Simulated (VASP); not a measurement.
# AlCo (rocksalt type) (Fm-3m) in VASP: further runs, part 2 of 2

VASP 6.6.1. The steps go on from the part before.

## Step 3: Relaxation of cell and atoms, PBE, target pressure 50 GPa, at which the enthalpy is minimised

Contents of INCAR:

```
SYSTEM = AlCo
PREC     = Accurate       ! precision mode
ENCUT    = 600            ! plane-wave cutoff, eV
EDIFF    = 1E-6           ! SCF threshold, eV
ISMEAR   = -1             ! smearing method
SIGMA    = 0.08           ! smearing width, eV
LREAL    = .FALSE.        ! projectors in reciprocal space
LASPH    = .TRUE.         ! aspherical terms in the spheres
NELM     = 60             ! most SCF steps
ALGO     = Normal         ! electronic algorithm
ISIF     = 3              ! what is computed and relaxed
LWAVE    = .FALSE.        ! write WAVECAR
LCHARG   = .FALSE.        ! write CHGCAR
GGA      = PE             ! functional
IBRION   = 2              ! ionic algorithm
NSW      = 32             ! ionic steps
EDIFFG   = -0.005         ! ionic threshold
PSTRESS  = 500.0
```

Contents of KPOINTS:

```
Automatic mesh
0
G
  15 15 15
  0 0 0
```

Contents of POSCAR:

```
AlCo
1.0
    0.0000000000      2.2040486074      2.2040486074
    2.2040486074      0.0000000000      2.2040486074
    2.2040486074      2.2040486074      0.0000000000
Co Al
1 1
Direct
    0.0000000000      0.0000000000      0.0000000000
    0.5000000000      0.5000000000      0.5000000000
```

Potentials or basis: VASP PAW PBE potentials, release 64 (Co, Al).

The run is started by

```console
$ cat potpaw_PBE.64/Co/POTCAR potpaw_PBE.64/Al/POTCAR > POTCAR
$ mpirun -np 1 vasp_std > vasp.out
```

OUTCAR:

```text
SYSTEM = AlCo
   PREC = Accurate
   ENCUT = 600
   EDIFF = 1E-6
   ISMEAR = -1
   LREAL = .FALSE.
   LASPH = .TRUE.
   NELM = 60
   ISIF = 3
   GGA = PE
   IBRION = 2
   NSW = 32
   EDIFFG = -0.005
   PSTRESS = 500.0

 ion  position               nearest neighbor table
   1  0.000  0.000  0.000-   2 2.20   2 2.20   2 2.20   2 2.20   2 2.20   2 2.20
   2  0.500  0.500  0.500-   1 2.20   1 2.20   1 2.20   1 2.20   1 2.20   1 2.20

  LATTYP: Found a face centered cubic cell.
 ALAT       =     4.4080972148

  Lattice vectors:

 A1 = (   0.0000000000,   2.2040486074,   2.2040486074)
 A2 = (   2.2040486074,   0.0000000000,   2.2040486074)
 A3 = (   2.2040486074,   2.2040486074,   0.0000000000)

Analysis of symmetry for initial positions (statically):
=====================================================================
 Subroutine PRICEL returns:
 Original cell was already a primitive cell.

 Routine SETGRP: Setting up the symmetry group for a
 face centered cubic supercell.

 Subroutine GETGRP returns: Found 48 space group operations
 (whereof 48 operations were pure point group operations)
 out of a pool of 48 trial point group operations.

The static configuration has the point symmetry O_h .

Analysis of symmetry for dynamics (positions and initial velocities):
=====================================================================
 Subroutine PRICEL returns:
 Original cell was already a primitive cell.

 Routine SETGRP: Setting up the symmetry group for a
 face centered cubic supercell.

 Subroutine GETGRP returns: Found 48 space group operations
 (whereof 48 operations were pure point group operations)
 out of a pool of 48 trial point group operations.

The dynamic configuration has the point symmetry O_h .

 Subroutine INISYM returns: Found 48 space group operations
 (whereof 48 operations are pure point group operations),
 and found     1 'primitive' translations

----------------------------------------------------------------------------------------

                                     Primitive cell

  volume of cell :      21.4138

  direct lattice vectors                    reciprocal lattice vectors
     0.000000000  2.204048607  2.204048607    -0.226855251  0.226855251  0.226855251
     2.204048607  0.000000000  2.204048607     0.226855251 -0.226855251  0.226855251
     2.204048607  2.204048607  0.000000000     0.226855251  0.226855251 -0.226855251

  length of vectors
     3.116995433  3.116995433  3.116995433     0.392924821  0.392924821  0.392924821

  position of ions in fractional coordinates (direct lattice)
     0.000000000  0.000000000  0.000000000
     0.500000000  0.500000000  0.500000000

  ion indices of the primitive-cell ions
   primitive index   ion index
                 1           1
                 2           2

----------------------------------------------------------------------------------------

 KPOINTS: Automatic mesh

Automatic generation of k-mesh.
 Grid dimensions read from file:
 generate k-points for:   15   15   15

 Generating k-lattice:
[... 46 lines left out ...]
   total plane-waves  NPLWV =  21952
   dimension x,y,z NGX =    28 NGY =   28 NGZ =   28
   dimension x,y,z NGXF=    56 NGYF=   56 NGZF=   56
   ions per type =               1   1
   NGX,Y,Z   is equivalent  to a cutoff of  14.93, 14.93, 14.93 a.u.
   NGXF,Y,Z  is equivalent  to a cutoff of  29.87, 29.87, 29.87 a.u.
 SYSTEM =  AlCo
   PREC   = accura    normal or accurate (medium, high low for compatibility)
   ISTART =      0    job   : 0-new  1-cont  2-samecut
   ICHARG =      2    charge: 1-file 2-atom 10-const
   ISPIN  =      1    spin polarized calculation?
   LNONCOLLINEAR =      F non collinear calculations
   LSORBIT =      F    spin-orbit coupling
   LASPH  =      T    aspherical Exc in radial PAW
   ENCUT  =  600.0 eV  44.10 Ry    6.64 a.u.   6.23  6.23  6.23*2*pi/ulx,y,z
   NELM   =     60;   NELMIN=  2; NELMDL= -5     # of ELM steps
   EDIFF  = 0.1E-05   stopping-criterion for ELM
   LREAL  =      F    real-space projection
   EDIFFG = -.5E-02   stopping-criterion for IOM
   NSW    =     32    number of steps for IOM
   IBRION =      2    ionic relax: 0-MD 1-quasi-New 2-CG
   NFREE  =      1    steps in history (QN), initial steepest desc. (CG)
   ISIF   =      3    stress and relaxation
   ISYM   =      2    0-nonsym 1-usesym 2-fastsym
   POTIM  = 0.5000    time-step for ionic-motion
   TEBEG  =    0.0;   TEEND  =   0.0 temperature during run
   PSTRESS=  500.0 pullay stress
   NELECT =      12.0000    total number of electrons
   NUPDOWN=      -1.0000    fix difference up-down
   EMIN   =  10.00;   EMAX   =-10.00  energy-range for DOS
   EFERMI =   0.00;   METHOD = LEGACY
   ISMEAR =    -1;   SIGMA  =   0.08  broadening in eV -4-tet -1-fermi 0-gaus
   EFERMI_NEDOS =   21; number of points for ismear=-14 and -15
   IALGO  =     38    algorithm
   IMIX   =      4    mixing-type and parameters
     AMIX     =   0.40;   BMIX     =  1.00
     AMIX_MAG =   1.60;   BMIX_MAG =  1.00
  volume/ion in A,a.u.               =      10.71        72.25
  Fermi-wavevector in a.u.,A,eV,Ry     =   1.349701  2.550564 24.785617  1.821691
  Thomas-Fermi vector in A             =   2.477266
   LORBIT       =      0    0 simple, 1 ext, 2 COOP (PROOUT), +10 PAW based schemes
   GGA     = PE    functional components
   LHFCALC =     F    Hartree Fock is set to
   AEXX    =    0.0000 exact exchange contribution
   IVDW    =     0    specifies the selected vdW correction
   LEPSILON=     F    determine dielectric tensor
   LRPA    =     F    only Hartree local field effects (RPA)
 conjugate gradient relaxation of ions
 non-spin polarized calculation
  energy-cutoff  :      600.00
  volume of cell :       21.41
 maximum number of plane-waves:       728
 NGX is ok and might be reduce to    28
   NGX = 13   NGY = 13   NGZ = 13

--------------------------------------- Ionic step        1  -------------------------------------------

 number of electron      12.0000000 magnetization

 Free energy of the ion-electron system (eV)
  ---------------------------------------------------
  ext. energy  EPLUGINS =         0.00000000
  ---------------------------------------------------
  free energy    TOTEN  =        -9.58115541 eV

  energy without entropy =       -9.56072543  energy(sigma->0) =       -9.57094042

------------------------ aborting loop because EDIFF is reached ----------------------------------------

  FORCE on cell =-STRESS in cart. coord.  units (eV):
  Direction    XX          YY          ZZ          XY          YZ          ZX
  --------------------------------------------------------------------------------------
  -------------------------------------------------------------------------------------
  Total        6.7052138      6.7052138      6.7052138     -0.0000000     -0.0000000      0.0000000
  in kB      501.6833788    501.6833788    501.6833788     -0.0000000     -0.0000000      0.0000000
  external PRESSURE =       1.6833788 kB  Pullay stress =     500.0000000 kB
[... 63 lines left out ...]
--------------------------------------- Ionic step        3  -------------------------------------------

 number of electron      12.0000000 magnetization

 Free energy of the ion-electron system (eV)
  ---------------------------------------------------
  ext. energy  EPLUGINS =         0.00000000
  ---------------------------------------------------
  free energy    TOTEN  =        -9.58475564 eV

  energy without entropy =       -9.56430183  energy(sigma->0) =       -9.57452873

 E-fermi :  11.6709     XC(G=0): -12.5585

 val. band max:       11.6626283783   @ k =  -0.4000   0.4000   0.0000
 cond. band min:      11.6915130279   @ k =  -0.3333   0.4667   0.1333
 fundamental gap:      0.0288846497
 Fermi energy:        11.6709457052

 k-point     1 :       0.0000    0.0000    0.0000
  band No.  band energies     occupation
      1       0.1712      2.00000
      2       9.4587      2.00000
      3       9.4587      2.00000
      4       9.4587      2.00000
      5       9.7491      2.00000
      6       9.7491      2.00000
      7      20.8218      0.00000
      8      20.8218      0.00000
      9      20.8218      0.00000
     10      23.9292      0.00000
[... 287 lines left out ...]
 k-point    24 :       0.2000    0.1333    0.0000
  band No.  band energies     occupation
      1       1.1183      2.00000
      2       9.0047      2.00000
      3       9.3000      2.00000
      4       9.6284      2.00000
      5       9.7446      2.00000
      6       9.9551      2.00000
      7      17.8299      0.00000
      8      18.6085      0.00000
      9      20.8692      0.00000
     10      21.8072      0.00000

 [... further k-points ...]

------------------------ aborting loop because EDIFF is reached ----------------------------------------

  FORCE on cell =-STRESS in cart. coord.  units (eV):
  Direction    XX          YY          ZZ          XY          YZ          ZX
  --------------------------------------------------------------------------------------
  -------------------------------------------------------------------------------------
  Total        6.6918039      6.6918039      6.6918039      0.0000000      0.0000000     -0.0000000
  in kB      500.4109738    500.4109738    500.4109738      0.0000000      0.0000000     -0.0000000
  external PRESSURE =       0.4109738 kB  Pullay stress =     500.0000000 kB
[... 21 lines left out ...]
  energy  without entropy=       -9.5643018277  energy(sigma->0) =       -9.57452873

  enthalpy is  TOTEN    =        -2.8984475286 eV   P V=        6.6863081133

 reached required accuracy - stopping structural energy minimisation
```

It took 60 s on 1 thread of AMD EPYC 9R14 (Zen 4), shared host; peak memory 0.16 GiB.

What came out:

```yaml
Free_energy: -9.5848 eV
Relaxed_volume: 10.71 Å³/atom
Relaxed_cell: a = 3.118 Å, b = 3.118 Å, c = 3.118 Å, α = 60.00°, β = 60.00°, γ = 60.00°
Space_group_after_relaxing_to_0.1_Å: Fm-3m (No. 225)
Energy_change_on_relaxing_the_run_minimises_the_enthalpy: -1.8 meV/atom
Ionic_steps: 3
Pressure_after_relaxing: 50.0 GPa
Band_gap_on_the_k_mesh: zero (bands 6 and 7 overlap by 0.12 eV)
```

The path:
```csv
step,energy change (eV),largest force (eV/Å),pressure (GPa),volume (Å³)
1,0.0000,0.0000,50.17,21.41
2,-0.0109,0.0000,49.66,21.45
3,-0.0036,0.0000,50.04,21.43
```

Final structure:
```
Co Al
1.0
     0.00000    2.20444    2.20444
     2.20444    0.00000    2.20444
     2.20444    2.20444    0.00000
Co Al
1 1
Direct
  0.00000 0.00000 0.00000
  0.50000 0.50000 0.50000
```

Levels at points of the mesh, in eV from the Fermi level:
```
           k point  band 3  band 4  band 5  band 6  band 7  band 8  band 9  band 10
(0.00, 0.00, 0.00)   -2.21   -2.21   -1.92   -1.92    9.15    9.15    9.15    12.26
```

Caveat: the cell is relaxed towards a set pressure, so the run minimises the enthalpy, not the energy; the run has no spin polarisation.

## Step 4: Relaxation of cell and atoms, PBE

This run uses another cell than the first one, of 14.06 Å³/atom.

Contents of INCAR:

```
ALGO     = Normal         # electronic algorithm
EDIFF    = 1E-6           # SCF threshold, eV
EDIFFG   = -0.005         # ionic threshold
ENCUT    = 600            # plane-wave cutoff, eV
GGA      = PE             # functional
IBRION   = 2              # ionic algorithm
ISIF     = 3              # what is computed and relaxed
ISMEAR   = -1             # smearing method
LASPH    = T              # aspherical terms in the spheres
LCHARG   = F              # write CHGCAR
LREAL    = F              # projectors in reciprocal space
LWAVE    = F              # write WAVECAR
NELM     = 100            # most SCF steps
NSW      = 60             # ionic steps
PREC     = Accurate       # precision mode
SIGMA    = 0.08           # smearing width, eV
```

Contents of KPOINTS:

```
k-points
0
Gamma
  14 14 14
```

Contents of POSCAR:

```
AlCo
1.0
    0.0000000000      2.4137972614      2.4137972614
    2.4137972614      0.0000000000      2.4137972614
    2.4137972614      2.4137972614      0.0000000000
Co Al
1 1
Direct
    0.0000000000      0.0000000000      0.0000000000
    0.5000000000      0.5000000000      0.5000000000
```

Potentials or basis: VASP PAW PBE potentials, release 64 (Co, Al).

The run is started by

```console
$ cat potpaw_PBE.64/Co/POTCAR potpaw_PBE.64/Al/POTCAR > POTCAR
$ mpirun -np 1 vasp_std > vasp.out
```

OUTCAR:

```text
EDIFF = 1E-6
   EDIFFG = -0.005
   ENCUT = 600
   GGA = PE
   IBRION = 2
   ISIF = 3
   ISMEAR = -1
   LASPH = T
   LREAL = F
   NELM = 100
   NSW = 60
   PREC = Accurate

 ion  position               nearest neighbor table
   1  0.000  0.000  0.000-   2 2.41   2 2.41   2 2.41   2 2.41   2 2.41   2 2.41
   2  0.500  0.500  0.500-   1 2.41   1 2.41   1 2.41   1 2.41   1 2.41   1 2.41

  LATTYP: Found a face centered cubic cell.
 ALAT       =     4.8275945228

  Lattice vectors:

 A1 = (   0.0000000000,   2.4137972614,   2.4137972614)
 A2 = (   2.4137972614,   0.0000000000,   2.4137972614)
 A3 = (   2.4137972614,   2.4137972614,   0.0000000000)

Analysis of symmetry for initial positions (statically):
=====================================================================
 Subroutine PRICEL returns:
 Original cell was already a primitive cell.

 Routine SETGRP: Setting up the symmetry group for a
 face centered cubic supercell.

 Subroutine GETGRP returns: Found 48 space group operations
 (whereof 48 operations were pure point group operations)
 out of a pool of 48 trial point group operations.

The static configuration has the point symmetry O_h .

Analysis of symmetry for dynamics (positions and initial velocities):
=====================================================================
 Subroutine PRICEL returns:
 Original cell was already a primitive cell.

 Routine SETGRP: Setting up the symmetry group for a
[... 225 lines left out ...]

 number of electron      12.0000004 magnetization

 Free energy of the ion-electron system (eV)
  ---------------------------------------------------
  ext. energy  EPLUGINS =         0.00000000
  ---------------------------------------------------
  free energy    TOTEN  =       -10.34846491 eV

  energy without entropy =      -10.31278968  energy(sigma->0) =      -10.33062730

 E-fermi :   8.2908     XC(G=0): -11.3751

 val. band max:        8.2898191054   @ k =  -0.3571   0.2857   0.1429
 cond. band min:       8.2994986845   @ k =  -0.2857   0.4286   0.2143
 fundamental gap:      0.0096795791
 Fermi energy:         8.2908008145

 k-point     1 :       0.0000    0.0000    0.0000
  band No.  band energies     occupation
      1      -1.4544      2.00000
      2       6.8854      2.00000
      3       6.8854      2.00000
      4       6.8854      2.00000
      5       7.0273      2.00000
      6       7.0273      2.00000
      7      15.5716      0.00000
      8      15.5716      0.00000
      9      15.5716      0.00000
     10      19.4700      0.00000
[... 287 lines left out ...]
 k-point    24 :       0.2857    0.1429    0.0000
  band No.  band energies     occupation
      1       0.0133      2.00000
      2       6.2549      2.00000
      3       6.4546      2.00000
      4       6.8557      2.00000
      5       7.2371      2.00000
      6       7.3971      1.99997
      7      11.3800      0.00000
      8      13.4472      0.00000
      9      15.7511      0.00000
     10      16.0238      0.00000

 [... further k-points ...]

------------------------ aborting loop because EDIFF is reached ----------------------------------------

  FORCE on cell =-STRESS in cart. coord.  units (eV):
  Direction    XX          YY          ZZ          XY          YZ          ZX
  --------------------------------------------------------------------------------------
  -------------------------------------------------------------------------------------
  Total       -0.0056887     -0.0056887     -0.0056887      0.0000000     -0.0000000      0.0000000
  in kB       -0.3318573     -0.3318573     -0.3318573      0.0000000     -0.0000000      0.0000000
  external PRESSURE =      -0.3318573 kB  Pullay stress =       0.0000000 kB
[... 17 lines left out ...]
  FREE ENERGIE OF THE ION-ELECTRON SYSTEM (eV)
  ---------------------------------------------------
  free  energy   TOTEN  =       -10.3484649090 eV

  energy  without entropy=      -10.3127896843  energy(sigma->0) =      -10.33062730

 reached required accuracy - stopping structural energy minimisation
```

It took 65 s on 1 thread of AMD EPYC 9R14 (Zen 4), shared host; peak memory 0.16 GiB.

What came out:

```
Free energy                           : -10.3485 eV
Relaxed volume                        : 13.73 Å³/atom
Relaxed cell                          : a = 3.387 Å, b = 3.387 Å, c = 3.387 Å, α = 60.00°, β = 60.00°, γ = 60.00°
Space group after relaxing (to 0.1 Å) : Fm-3m (No. 225)
Energy gained by relaxing             : 2.9 meV/atom
Ionic steps                           : 3
Pressure after relaxing               : 0.0 GPa
Band gap on the k mesh                : zero (bands 6 and 7 overlap by 0.19 eV)
```

The path:
```tsv
step	energy change (eV)	largest force (eV/Å)	pressure (GPa)	volume (Å³)
1	0.0000	0.0000	-2.74	28.13
2	-0.0045	0.0000	1.44	27.16
3	-0.0058	0.0000	-0.03	27.46
```

Final structure:
```cif
data_structure
_symmetry_space_group_name_H-M 'P 1'
_symmetry_Int_Tables_number 1
_cell_length_a 3.3866
_cell_length_b 3.3866
_cell_length_c 3.3866
_cell_angle_alpha 60.000
_cell_angle_beta 60.000
_cell_angle_gamma 60.000
_cell_volume 27.46
loop_
_atom_site_label
_atom_site_type_symbol
_atom_site_fract_x
_atom_site_fract_y
_atom_site_fract_z
_atom_site_occupancy
Co1 Co 0.00000 0.00000 0.00000 1
Al1 Al 0.50000 0.50000 0.50000 1
```

Caveat: the run has no spin polarisation. Spin polarisation is off, so any magnetic state and its effect on volume and gap are missing.

## Step 5: The runs side by side

```tsv
cell	k mesh	gap on the mesh (eV)	pressure (GPa)
relaxed to 50 GPa from a = 3.118 Å, angles 60.0°, 2 atoms	15 × 15 × 15	none	49.9
relaxed to 50 GPa from a = 3.117 Å, angles 60.0°, 2 atoms	15 × 15 × 15	none	50.0
relaxed from a = 3.414 Å, angles 60.0°, 2 atoms	14 × 14 × 14	none	0.0
```

Alike in all rows: task relaxation of cell and atoms; level PBE; potentials or basis VASP PAW PBE potentials, release 64 (Co, Al); no spin polarisation; cutoff (eV) 600; smearing fermi-dirac 0.08 eV.

Caveats: the run has no spin polarisation; the cell is relaxed towards a set pressure, so the run minimises the enthalpy, not the energy (at least some runs); the relaxation stopped at its first step, so nothing moved (at least some runs).

Total energies depend on the potentials used, so only differences within one code and one set of settings carry meaning.

The gap in the log of VASP goes by the Fermi energy; the results here count the filled bands.